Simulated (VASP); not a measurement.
# TaH (Cccm) in VASP: single point with PBE

Aim: the single point of TaH with PBE.

All numbers are computed with VASP 6.6.1; they aren't measurements. Logs are shortened: lines on timing, memory, paths and dates and some standing lists are left out, and cuts for length are marked.

### 1 The cell of the first run

Symmetry: Cccm, No. 66, orthorhombic system. Conventional cell: a = 3.546 Å, b = 4.813 Å, c = 4.858 Å, α = 90.00°, β = 90.00°, γ = 90.00°. Within 2.6 Å of Ta (site symmetry 2/m) lie 4 H at 1.93 Å. Within 2.6 Å of H (site symmetry 222) lie 4 Ta at 1.93 Å and 2 H at 2.43 Å.

### 2 Single point, PBE

INCAR

```
SYSTEM = TaH
  PREC = Accurate
  ENCUT = 500
  EDIFF = 1E-6
  ISMEAR = 0
  SIGMA = 0.1
  LREAL = .False.
  LASPH = .True.
  NELM = 120
  ALGO = Normal
  ISIF = 2
  LWAVE = .False.
  LCHARG = .False.
  GGA = PE
  NBANDS = 20
  GGA_COMPAT = .False.
```

KPOINTS

```
Automatic mesh
0
Gamma
  6 6 4
  0 0 0
```

POSCAR

```
TaH
1.0
    1.7732220528     -2.4066733948      0.0000000000
    1.7732220528      2.4066733948      0.0000000000
    0.0000000000      0.0000000000      4.8581141149
Ta H
2 2
Direct
    0.0000000000      0.5000000000      0.5000000000
    0.5000000000      0.0000000000      0.0000000000
    0.0000000000      0.0000000000      0.7500000000
    0.0000000000      0.0000000000      0.2500000000
```

Potentials or basis: VASP PAW PBE potentials, release 64 (Ta_pv, H).

Launch:

```sh
$ cat potpaw_PBE.64/Ta_pv/POTCAR potpaw_PBE.64/H/POTCAR > POTCAR
$ mpirun -np 1 vasp_std > vasp.out
```

OUTCAR:

```text
SYSTEM = TaH
   PREC = Accurate
   ENCUT = 500
   EDIFF = 1E-6
   ISMEAR = 0
   LREAL = .False.
   LASPH = .True.
   NELM = 120
   ISIF = 2
   GGA = PE

 ion  position               nearest neighbor table
   1  0.000  0.500  0.500-   3 1.93   4 1.93   3 1.93   4 1.93   2 3.01   2 3.01   2 3.01   2 3.01
                             2 3.42   2 3.42   2 3.42   2 3.42
   2  0.500  0.000  0.000-   3 1.93   4 1.93   3 1.93   4 1.93   1 3.01   1 3.01   1 3.01   1 3.01
                             1 3.42   1 3.42   1 3.42   1 3.42
   3  0.000  0.000  0.750-   1 1.93   2 1.93   1 1.93   2 1.93
   4  0.000  0.000  0.250-   1 1.93   2 1.93   1 1.93   2 1.93

  LATTYP: Found a base centered orthorhombic cell.
 ALAT       =     3.5464441056
 B/A-ratio  =     1.3572318205
 C/A-ratio  =     1.3698549787

  Lattice vectors:

 A1 = (   1.7732220528,  -2.4066733948,   0.0000000000)
 A2 = (   1.7732220528,   2.4066733948,   0.0000000000)
 A3 = (   0.0000000000,   0.0000000000,   4.8581141149)

Analysis of symmetry for initial positions (statically):
=====================================================================
 Subroutine PRICEL returns:
 Original cell was already a primitive cell.

 Routine SETGRP: Setting up the symmetry group for a
 base centered orthorhombic supercell.

 Subroutine GETGRP returns: Found  8 space group operations
 (whereof  4 operations were pure point group operations)
 out of a pool of  8 trial point group operations.

The static configuration has the point symmetry C_2h.
 The point group associated with its full space group is D_2h.

Analysis of symmetry for dynamics (positions and initial velocities):
=====================================================================
 Subroutine PRICEL returns:
 Original cell was already a primitive cell.

 Routine SETGRP: Setting up the symmetry group for a
 base centered orthorhombic supercell.

 Subroutine GETGRP returns: Found  8 space group operations
 (whereof  4 operations were pure point group operations)
 out of a pool of  8 trial point group operations.

The dynamic configuration has the point symmetry C_2h.
 The point group associated with its full space group is D_2h.

 Subroutine INISYM returns: Found  8 space group operations
 (whereof  4 operations are pure point group operations),
 and found     1 'primitive' translations

----------------------------------------------------------------------------------------

                                     Primitive cell

  volume of cell :      41.4646

  direct lattice vectors                    reciprocal lattice vectors
     1.773222053 -2.406673395  0.000000000     0.281972582 -0.207755652  0.000000000
     1.773222053  2.406673395  0.000000000     0.281972582  0.207755652  0.000000000
     0.000000000  0.000000000  4.858114115     0.000000000  0.000000000  0.205841192

  length of vectors
     2.989380083  2.989380083  4.858114115     0.350244126  0.350244126  0.205841192

  position of ions in fractional coordinates (direct lattice)
     0.000000000  0.500000000  0.500000000
     0.500000000  0.000000000  0.000000000
     0.000000000  0.000000000  0.750000000
     0.000000000  0.000000000  0.250000000

  ion indices of the primitive-cell ions
   primitive index   ion index
                 1           1
                 2           2
                 3           3
                 4           4

----------------------------------------------------------------------------------------

 KPOINTS: Automatic mesh

Automatic generation of k-mesh.
 Grid dimensions read from file:
 generate k-points for:    6    6    4

 Generating k-lattice:

  Cartesian coordinates                     Fractional coordinates (reciprocal lattice)
     0.046995430 -0.034625942  0.000000000     0.166666667  0.000000000  0.000000000
     0.046995430  0.034625942  0.000000000     0.000000000  0.166666667  0.000000000
     0.000000000  0.000000000  0.051460298     0.000000000  0.000000000  0.250000000

  Length of vectors
     0.058374021  0.058374021  0.051460298

  Shift w.r.t. Gamma in fractional coordinates (k-lattice)
     0.000000000  0.000000000  0.000000000

 Subroutine IBZKPT returns following result:
 ===========================================

 Found     39 irreducible k-points:

 Following reciprocal coordinates:
            Coordinates               Weight
  0.000000  0.000000  0.000000      1.000000
  0.166667  0.000000  0.000000      4.000000
  0.333333  0.000000  0.000000      4.000000
  0.500000  0.000000  0.000000      2.000000
  0.166667  0.166667  0.000000      2.000000
  0.333333  0.166667  0.000000      4.000000
[... 16 lines left out ...]
  0.333333  0.333333  0.250000      4.000000
  0.500000  0.333333  0.250000      8.000000
 [... further k-points ...]
   k-points           NKPTS =     39   k-points in BZ     NKDIM =     39   number of bands    NBANDS=     20
   number of dos      NEDOS =    301   number of ions     NIONS =      4
   total plane-waves  NPLWV =  20736
   dimension x,y,z NGX =    24 NGY =   24 NGZ =   36
   dimension x,y,z NGXF=    48 NGYF=   48 NGZF=   72
   ions per type =               2   2
   NGX,Y,Z   is equivalent  to a cutoff of  13.35, 13.35, 12.32 a.u.
   NGXF,Y,Z  is equivalent  to a cutoff of  26.69, 26.69, 24.64 a.u.
 SYSTEM =  TaH
   PREC   = accura    normal or accurate (medium, high low for compatibility)
   ISTART =      0    job   : 0-new  1-cont  2-samecut
   ICHARG =      2    charge: 1-file 2-atom 10-const
   ISPIN  =      1    spin polarized calculation?
   LNONCOLLINEAR =      F non collinear calculations
   LSORBIT =      F    spin-orbit coupling
   LASPH  =      T    aspherical Exc in radial PAW
   ENCUT  =  500.0 eV  36.75 Ry    6.06 a.u.   5.45  5.45  8.86*2*pi/ulx,y,z
   NELM   =    120;   NELMIN=  2; NELMDL= -5     # of ELM steps
   EDIFF  = 0.1E-05   stopping-criterion for ELM
   LREAL  =      F    real-space projection
   EDIFFG = 0.1E-04   stopping-criterion for IOM
   NSW    =      0    number of steps for IOM
   IBRION =     -1    ionic relax: 0-MD 1-quasi-New 2-CG
   NFREE  =      0    steps in history (QN), initial steepest desc. (CG)
   ISIF   =      2    stress and relaxation
   ISYM   =      2    0-nonsym 1-usesym 2-fastsym
   POTIM  = 0.5000    time-step for ionic-motion
   TEBEG  =    0.0;   TEEND  =   0.0 temperature during run
   PSTRESS=    0.0 pullay stress
   NELECT =      24.0000    total number of electrons
   NUPDOWN=      -1.0000    fix difference up-down
   EMIN   =  10.00;   EMAX   =-10.00  energy-range for DOS
   EFERMI =   0.00;   METHOD = LEGACY
   ISMEAR =     0;   SIGMA  =   0.10  broadening in eV -4-tet -1-fermi 0-gaus
   EFERMI_NEDOS =   21; number of points for ismear=-14 and -15
   IALGO  =     38    algorithm
   IMIX   =      4    mixing-type and parameters
     AMIX     =   0.40;   BMIX     =  1.00
     AMIX_MAG =   1.60;   BMIX_MAG =  1.00
  volume/ion in A,a.u.               =      10.37        69.95
  Fermi-wavevector in a.u.,A,eV,Ry     =   1.364329  2.578209 25.325814  1.861395
  Thomas-Fermi vector in A             =   2.490655
   LORBIT       =      0    0 simple, 1 ext, 2 COOP (PROOUT), +10 PAW based schemes
   GGA     = PE    functional components
   LHFCALC =     F    Hartree Fock is set to
   AEXX    =    0.0000 exact exchange contribution
   IVDW    =     0    specifies the selected vdW correction
   LEPSILON=     F    determine dielectric tensor
   LRPA    =     F    only Hartree local field effects (RPA)
 non-spin polarized calculation
 Gauss-broadening in eV      SIGMA  =   0.10
  energy-cutoff  :      500.00
  volume of cell :       41.46
 maximum number of plane-waves:      1071
 NGX is ok and might be reduce to    24

 number of electron      23.9999998 magnetization

 Free energy of the ion-electron system (eV)
  ---------------------------------------------------
  ext. energy  EPLUGINS =         0.00000000
  ---------------------------------------------------
  free energy    TOTEN  =       -31.04687637 eV

  energy without entropy =      -31.03462219  energy(sigma->0) =      -31.04074928

 E-fermi :   6.1656     XC(G=0): -12.3782

 val. band max:        6.1624278261   @ k =   0.5000   0.5000   0.5000
 cond. band min:       6.1858332566   @ k =   0.3333   0.1667   0.0000
 fundamental gap:      0.0234054306
 Fermi energy:         6.1656274234

 k-point     1 :       0.0000    0.0000    0.0000
  band No.  band energies     occupation
      1     -29.1720      2.00000
      2     -28.6334      2.00000
      3     -28.4757      2.00000
      4     -28.3665      2.00000
      5     -28.3175      2.00000
      6     -28.2359      2.00000
[... 12 lines left out ...]
     19      13.4111      0.00000
     20      14.5038      0.00000

 k-point     2 :       0.1667    0.0000    0.0000
  band No.  band energies     occupation
      1     -29.1013      2.00000
      2     -28.7310      2.00000
      3     -28.5299      2.00000
      4     -28.4331      2.00000
      5     -28.4021      2.00000
      6     -28.2731      2.00000
[... 12 lines left out ...]
     19      13.1163      0.00000
     20      15.3046      0.00000

 k-point     3 :       0.3333    0.0000    0.0000
  band No.  band energies     occupation
      1     -29.0141      2.00000
      2     -28.9195      2.00000
      3     -28.7119      2.00000
      4     -28.5362      2.00000
      5     -28.5132      2.00000
      6     -28.2921      2.00000
[... 12 lines left out ...]
     19      12.8105      0.00000
     20      14.4468      0.00000

 k-point     4 :       0.5000    0.0000    0.0000
  band No.  band energies     occupation
      1     -29.1597      2.00000
      2     -28.8455      2.00000
      3     -28.7146      2.00000
      4     -28.6824      2.00000
      5     -28.5335      2.00000
      6     -28.2990      2.00000
[... 12 lines left out ...]
     19      13.8349      0.00000
     20      14.2289      0.00000

 k-point     5 :       0.1667    0.1667    0.0000
  band No.  band energies     occupation
      1     -28.9762      2.00000
      2     -28.7266      2.00000
      3     -28.7097      2.00000
      4     -28.4907      2.00000
      5     -28.4417      2.00000
      6     -28.4372      2.00000
[... 12 lines left out ...]
     19      12.2323      0.00000
     20      14.6159      0.00000

 k-point     6 :       0.3333    0.1667    0.0000
  band No.  band energies     occupation
      1     -29.0192      2.00000
      2     -28.7691      2.00000
      3     -28.7149      2.00000
      4     -28.6882      2.00000
      5     -28.6273      2.00000
      6     -28.4328      2.00000
[... 12 lines left out ...]
     19      13.6265      0.00000
     20      13.6561      0.00000

 k-point     7 :       0.5000    0.1667    0.0000
  band No.  band energies     occupation
      1     -29.1571      2.00000
      2     -28.8413      2.00000
      3     -28.8039      2.00000
      4     -28.6495      2.00000
      5     -28.5586      2.00000
      6     -28.4018      2.00000
[... 12 lines left out ...]
     19      14.3443      0.00000
     20      14.4261      0.00000
[... 277 lines left out ...]
 k-point    20 :       0.5000    0.1667    0.2500
  band No.  band energies     occupation
      1     -29.2025      2.00000
      2     -28.9217      2.00000
      3     -28.7250      2.00000
      4     -28.6749      2.00000
      5     -28.5131      2.00000
      6     -28.3680      2.00000
[... 12 lines left out ...]
     19      13.7355      0.00000
     20      13.8983      0.00000

 k-point    21 :      -0.3333    0.1667    0.2500
  band No.  band energies     occupation
      1     -29.0606      2.00000
      2     -28.8806      2.00000
      3     -28.7005      2.00000
      4     -28.6432      2.00000
      5     -28.4768      2.00000
      6     -28.3640      2.00000
[... 12 lines left out ...]
     19      13.4428      0.00000
     20      15.7165      0.00000

 k-point    22 :      -0.1667    0.1667    0.2500
  band No.  band energies     occupation
      1     -29.0059      2.00000
      2     -28.7481      2.00000
      3     -28.6110      2.00000
      4     -28.5146      2.00000
      5     -28.4314      2.00000
      6     -28.3511      2.00000
[... 12 lines left out ...]
     19      13.4565      0.00000
     20      15.8540      0.00000

 k-point    23 :       0.3333    0.3333    0.2500
  band No.  band energies     occupation
      1     -29.1023      2.00000
      2     -28.9389      2.00000
      3     -28.8373      2.00000
      4     -28.7160      2.00000
      5     -28.5759      2.00000
      6     -28.4555      2.00000
[... 12 lines left out ...]
     19      13.5681      0.00000
     20      14.7183      0.00000

 k-point    24 :       0.5000    0.3333    0.2500
  band No.  band energies     occupation
      1     -29.1894      2.00000
      2     -28.9552      2.00000
      3     -28.8495      2.00000
      4     -28.7062      2.00000
      5     -28.6120      2.00000
      6     -28.4403      2.00000
[... 12 lines left out ...]
     19      12.9941      0.00000
     20      14.1145      0.00000

 [... further k-points ...]

------------------------ aborting loop because EDIFF is reached ----------------------------------------

  FORCE on cell =-STRESS in cart. coord.  units (eV):
  Direction    XX          YY          ZZ          XY          YZ          ZX
  --------------------------------------------------------------------------------------
  -------------------------------------------------------------------------------------
  Total       -0.4378997      0.1185478      0.2541048      0.0000000      0.0000000      0.0000000
  in kB      -16.9202689      4.5806403      9.8185065      0.0000000      0.0000000      0.0000000
  external PRESSURE =      -0.8403740 kB  Pullay stress =       0.0000000 kB

 VOLUME and BASIS-vectors are now :
 -----------------------------------------------------------------------------
  energy-cutoff  :      500.00
  volume of cell :       41.46
      direct lattice vectors                 reciprocal lattice vectors
     1.773222053 -2.406673395  0.000000000     0.281972582 -0.207755652  0.000000000
     1.773222053  2.406673395  0.000000000     0.281972582  0.207755652  0.000000000
     0.000000000  0.000000000  4.858114115     0.000000000  0.000000000  0.205841192

 POSITION                                       TOTAL-FORCE (eV/Angst)
 -----------------------------------------------------------------------------------
      0.88661      1.20334      2.42906        -0.000000      0.000000      0.000000
      0.88661     -1.20334      0.00000         0.000000      0.000000      0.000000
      0.00000      0.00000      3.64359        -0.000000     -0.000000      0.000000
      0.00000      0.00000      1.21453        -0.000000      0.000000      0.000000
 -----------------------------------------------------------------------------------
    total drift:                                0.000000      0.000000     -0.000000

  FREE ENERGIE OF THE ION-ELECTRON SYSTEM (eV)
  ---------------------------------------------------
  free  energy   TOTEN  =       -31.0468763693 eV

  energy  without entropy=      -31.0346221939  energy(sigma->0) =      -31.04074928
```

Wall time 19 s (1 thread of Intel Xeon 8481C, shared host); peak memory 0.17 GiB.

What came out:

```yaml
Free_energy: -31.0469 eV
Pressure: -0.1 GPa
Band_gap_on_the_k_mesh: zero (bands 12 and 13 overlap by 3.37 eV)
```

Levels at points of the mesh, in eV from the Fermi level:
```
           k point  band 8  band 9  band 10  band 11  band 12  band 13  band 14  band 15  band 16  band 17
(0.00, 0.00, 0.00)   -5.31   -5.30    -3.83    -0.91    -0.86    -0.26     1.46     2.30     2.50     2.97
(0.50, 0.00, 0.00)   -7.34   -4.07    -2.42    -2.22    -1.89     1.31     1.98     2.54     2.56     5.48
(0.50, 0.50, 0.00)   -5.54   -5.22    -4.54    -2.96     2.37     2.67     3.70     4.58     4.59     4.61
(0.00, 0.00, 0.50)   -9.42   -2.86    -2.86    -1.68    -1.68     1.21     1.21     2.12     2.12     2.12
(0.50, 0.00, 0.50)   -5.48   -5.07    -2.64    -2.40    -0.44     1.55     1.72     2.86     2.93     5.30
(0.50, 0.50, 0.50)   -7.43   -3.79    -3.79    -0.92    -0.92     0.00     0.00     4.75     4.75     5.01
```

Caveat: the k points lie up to 0.37 Å⁻¹ apart, too coarse for converged energies and pressures of a metal; spin-orbit coupling is left out, which moves the levels of the heavy elements.

The gap in the log of VASP goes by the Fermi energy; the results here count the filled bands.